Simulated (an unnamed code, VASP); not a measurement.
**AlGaAs2 in VASP and in the unnamed code**

The input INCAR:

```
SYSTEM = AlGaAs2
  PREC = Accurate
  ENCUT = 520
  EDIFF = 1E-6
  ISMEAR = -1
  SIGMA = 0.02
  LREAL = .FALSE.
  LASPH = .TRUE.
  NELM = 150
  ALGO = Normal
  ISIF = 2
  LWAVE = .FALSE.
  LCHARG = .TRUE.
  MAGMOM = 0 0 0 0 0 0 0 0 0 0 0 0
  LORBIT = 11
  LSORBIT = .TRUE.
  GGA_COMPAT = .FALSE.
  LORBMOM = .TRUE.
  GGA = PE
  LVHAR = .TRUE.
  NBANDS = 40
```

The input KPOINTS:

```
regular mesh
0
G
  8 8 8
  0 0 0
```

File POSCAR:

```
AlGaAs2
1.0
    1.8584259008      1.0729626941      6.2356433193
   -1.8584259008      1.0729626941      6.2356433193
    0.0000000000     -2.1459253882      6.2356433193
Al Ga As
1 1 2
Direct
    1.0000000000      0.0000000000      0.0000000000
    0.5000000000      0.5000000000      0.5000000000
    0.2522549750      0.2522549750      0.2522549750
    0.7477450250      0.7477450250      0.7477450250
```

Input for the unnamed code:

```yaml
crystal:
  lattice:
    - [1.8584259008, 1.0729626941, 6.2356433193]
    - [-1.8584259008, 1.0729626941, 6.2356433193]
    - [0.0, -2.1459253882, 6.2356433193]
  atoms:
    - { symbol: Al, position: [1.0, 0.0, 0.0] }
    - { symbol: Ga, position: [0.5, 0.5, 0.5] }
    - { symbol: As, position: [0.252254975, 0.252254975, 0.252254975] }
    - { symbol: As, position: [0.747745025, 0.747745025, 0.747745025] }
kpoints:
  mp_grid: { grid: [8, 8, 8] }
  band_path:
    path:
      - [0.0, 0.0, 0.0]
      - [0.5, 0.5, 0.5]
      - [0.8135947739, 0.1864052261, 0.5]
      - [0.5, -0.1864052261, 0.1864052261]
      - [0.5, 0.0, 0.0]
      - [0.3432026131, -0.3432026131, 0.0]
      - [0.6567973869, 0.0, 0.3432026131]
      - [0.5, 0.0, 0.5]
      - [0.375, -0.5, -0.5]
      - [0.5783986935, 0.0, 0.4216013065]
      - [0.3, 0.0, 0.3]
    npoints: 1
hamiltonian:
  xc: pbe
scf:
  occupations: { method: fermi_dirac, width: 0.02 }
  n_extra_bands: 10
magnetization:
  noncollinear: true
  spin_orbit: true
output:
  forces: true
  stress: true
  eigenvalues: true
```

Alike in both runs: task single point; functional PBE; k mesh 8 × 8 × 8; occupations fermi-dirac, width 0.02 eV; non-collinear spin, spin-orbit coupling.

```csv
,VASP,unnamed code
version,VASP 6.6.1,unnamed code
potentials or method,"VASP PAW PBE potentials, release 64 (Al, Ga_d, As)","plane waves, PAW"
plane-wave cutoff (eV),520,420
valence electrons in the cell,26,46
```

VASP gave:

| Property | Result |
| --- | --- |
| pressure (GPa) | 2.6 |
| traceless stress, the component that is largest in VASP (GPa) | -0.06 |
| rms of the force components (eV/Å) | 0.033 |
| net moment per atom (μB) | 0.00 |

Question: Estimate the unnamed code's values.

Answer: Pressure (GPa): 2.4; traceless stress, the component that is largest in VASP (GPa): -0.06; rms of the force components (eV/Å): 0.032; net moment per atom (μB): 0.00.

Atom by atom the forces differ by 0.001 eV/Å (rms over components). With one functional, cell and mesh, what is left measures potentials, basis and numerics. VASP's potentials hold 26 valence electrons a cell and the unnamed code's 46, so a difference there can come from the potentials and not from the codes.

How long it took:

- unnamed code: 28 s of wall time on 2 threads of an Arm Neoverse V2, started by `dft run input.yaml --threads 2 --pin off --max-ram 2211MiB --backend cpu --events-out ev --progress --plain --runs-dir out`.

Each run was timed once on a shared host, so it is rough. A run may also have computed things that aren't shown. The unnamed code was a development build. These times show the scale of the cost.
